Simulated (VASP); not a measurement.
# C53N (a cell with a defect): relaxation of the atoms with PBE

System: C53N (a cell with a defect).

```
N C
1.0
     0.00000    5.35011    5.35011
     5.35011    0.00000    5.35011
     5.35011    5.35011    0.00000
N C
1 53
Direct
  0.00000 0.00000 0.00000
  0.00000 0.00000 0.33333
  0.00000 0.00000 0.66667
  0.00000 0.33333 0.00000
  0.00000 0.33333 0.33333
  0.00000 0.33333 0.66667
  0.00000 0.66667 0.00000
  0.00000 0.66667 0.33333
  0.00000 0.66667 0.66667
  0.33333 0.00000 0.00000
  0.33333 0.00000 0.33333
  0.33333 0.00000 0.66667
  0.33333 0.33333 0.00000
  0.33333 0.33333 0.33333
  0.33333 0.33333 0.66667
  0.33333 0.66667 0.00000
  0.33333 0.66667 0.33333
  0.33333 0.66667 0.66667
  0.66667 0.00000 0.00000
  0.66667 0.00000 0.33333
  0.66667 0.00000 0.66667
  0.66667 0.33333 0.00000
  0.66667 0.33333 0.33333
  0.66667 0.33333 0.66667
  0.66667 0.66667 0.00000
  0.66667 0.66667 0.33333
  0.66667 0.66667 0.66667
  0.08333 0.08333 0.08333
  0.08333 0.08333 0.41667
  0.08333 0.08333 0.75000
  0.08333 0.41667 0.08333
  0.08333 0.41667 0.41667
  0.08333 0.41667 0.75000
  0.08333 0.75000 0.08333
  0.08333 0.75000 0.41667
  0.08333 0.75000 0.75000
  0.41667 0.08333 0.08333
  0.41667 0.08333 0.41667
  0.41667 0.08333 0.75000
  0.41667 0.41667 0.08333
  0.41667 0.41667 0.41667
  0.41667 0.41667 0.75000
  0.41667 0.75000 0.08333
  0.41667 0.75000 0.41667
  0.41667 0.75000 0.75000
  0.75000 0.08333 0.08333
  0.75000 0.08333 0.41667
  0.75000 0.08333 0.75000
  0.75000 0.41667 0.08333
  0.75000 0.41667 0.41667
  0.75000 0.41667 0.75000
  0.75000 0.75000 0.08333
  0.75000 0.75000 0.41667
  0.75000 0.75000 0.75000
```

```
Program                : VASP 6.6.1
Task                   : relaxation of the atoms
Functional             : PBE
Potentials or basis    : VASP PAW PBE potentials, release 64 (N, C)
Cutoff                 : 520 eV
k mesh                 : 3 × 3 × 3
Occupations            : fermi-dirac, width 0.01 eV
Spin                   : no spin polarisation
Dipole correction      : no
Charge                 : 1
Further INCAR settings : LREAL = Auto; ALGO = Normal; EDIFF = 1e-06; IBRION = 2; EDIFFG = -0.03; NSW = 60; NELECT = 216.0
```

- Energy gained by relaxing: 1.1 meV/atom
- Ionic steps: 7
- Largest force after relaxing: 0.008 eV/Å

Forces on the atoms (eV/Å):
```
N    0.000  0.000  0.000
C   -0.001 -0.001  0.004
C    0.001  0.001  0.004
C   -0.001  0.004 -0.001
C    0.000  0.000  0.000
C   -0.004  0.001 -0.001
C    0.001  0.004  0.001
C   -0.004 -0.001  0.001
C   -0.002  0.002  0.002
C    0.004 -0.001 -0.001
C    0.000  0.000  0.000
C    0.001 -0.004 -0.001
C    0.000  0.000  0.000
C    0.000  0.000  0.000
C    0.000  0.000  0.002
C    0.001 -0.001 -0.004
C    0.000  0.002  0.000
C   -0.002  0.000  0.000
C    0.004  0.001  0.001
C   -0.001 -0.004  0.001
C    0.002 -0.002  0.002
C   -0.001  0.001 -0.004
C    0.002  0.000  0.000
C    0.000 -0.002  0.000
C    0.002  0.002 -0.002
C    0.000  0.000 -0.002
C   -0.002 -0.002 -0.002
C   -0.001 -0.001 -0.001
C    0.000  0.000  0.004
C    0.001  0.001 -0.001
C    0.000  0.004  0.000
C   -0.004  0.000  0.000
C    0.001 -0.001  0.002
C    0.001 -0.001  0.001
C    0.001  0.002 -0.001
C   -0.002 -0.001 -0.001
C    0.004  0.000  0.000
C    0.000 -0.004  0.000
C   -0.001  0.001  0.002
C    0.000  0.000 -0.004
C    0.005  0.005  0.005
C   -0.005 -0.005  0.005
C   -0.001  0.002  0.001
C   -0.005  0.005 -0.005
C   -0.002  0.001  0.001
C   -0.001  0.001  0.001
C    0.002  0.001 -0.001
C   -0.001 -0.002 -0.001
C    0.002 -0.001  0.001
C    0.005 -0.005 -0.005
C    0.001 -0.002  0.001
C   -0.001 -0.001 -0.002
C    0.001  0.001 -0.002
C    0.000  0.000  0.000
```

Step by step:
```tsv
step	energy change (eV)	largest force (eV/Å)	pressure (GPa)
1	0.0000	0.8223	-5.62
2	0.2223	1.2820	-5.09
3	-0.0586	0.1431	-5.52
4	-0.0608	0.0872	-5.48
5	-0.0618	0.0357	-5.49
6	-0.0618	0.0437	-5.49
7	-0.0620	0.0078	-5.49
```

Final structure:
```xyz
54
Lattice="0.0000 5.3501 5.3501 5.3501 0.0000 5.3501 5.3501 5.3501 0.0000" Properties=species:S:1:pos:R:3 pbc="T T T"
N     0.0000    0.0000    0.0000
C     7.1333    7.1333   10.6926
C     8.9170    8.9170   10.6926
C     7.1333   10.6926    7.1333
C     3.5676    7.1326    7.1326
C     5.3577    8.9170    7.1333
C     8.9170   10.6926    8.9170
C     5.3577    7.1333    8.9170
C     7.1342    8.9161    8.9161
C    10.6926    7.1333    7.1333
C     7.1326    3.5676    7.1326
C     8.9170    5.3577    7.1333
C     7.1326    7.1326    3.5676
C     3.5676    3.5676    3.5676
C     5.3501    5.3501    3.5684
C     8.9170    7.1333    5.3577
C     5.3501    3.5684    5.3501
C     7.1318    5.3501    5.3501
C    10.6926    8.9170    8.9170
C     7.1333    5.3577    8.9170
C     8.9161    7.1342    8.9161
C     7.1333    8.9170    5.3577
C     3.5684    5.3501    5.3501
C     5.3501    7.1318    5.3501
C     8.9161    8.9161    7.1342
C     5.3501    5.3501    7.1318
C     7.1342    7.1342    7.1342
C     0.9014    0.9014    0.9014
C     2.6751    2.6751    0.8969
C     4.4487    4.4487    0.9014
C     2.6751    0.8969    2.6751
C     4.4532    2.6751    2.6751
C     6.2413    4.4590    2.6782
C     4.4487    0.9014    4.4487
C     6.2413    2.6782    4.4590
C     8.0220    4.4590    4.4590
C     0.8969    2.6751    2.6751
C     2.6751    4.4532    2.6751
C     4.4590    6.2413    2.6782
C     2.6751    2.6751    4.4532
C     4.4587    4.4587    4.4587
C     6.2415    6.2415    4.4587
C     4.4590    2.6782    6.2413
C     6.2415    4.4587    6.2415
C     8.0220    6.2413    6.2413
C     0.9014    4.4487    4.4487
C     2.6782    6.2413    4.4590
C     4.4590    8.0220    4.4590
C     2.6782    4.4590    6.2413
C     4.4587    6.2415    6.2415
C     6.2413    8.0220    6.2413
C     4.4590    4.4590    8.0220
C     6.2413    6.2413    8.0220
C     8.0252    8.0252    8.0252
```

Levels at points of the mesh, in eV from the Fermi level:
```tsv
k point	band 104	band 105	band 106	band 107	band 108	band 109	band 110	band 111	band 112	band 113
(0.00, 0.00, 0.00)	-2.49	-2.49	-0.31	-0.31	-0.31	2.91	3.74	3.74	3.74	3.94
```

Run time: 9 min on 1 × NVIDIA H100 80GB with 1 thread of Intel(R) Xeon(R) Platinum 8481C CPU @ 2.70GHz (Sapphire Rapids) (shared host), peak memory 1.4 GiB.

Caveat: the cell carries a net charge on a neutralising background, which shifts energy and pressure; the cell is charged against a uniform background, so pressure and absolute levels hang on convention.
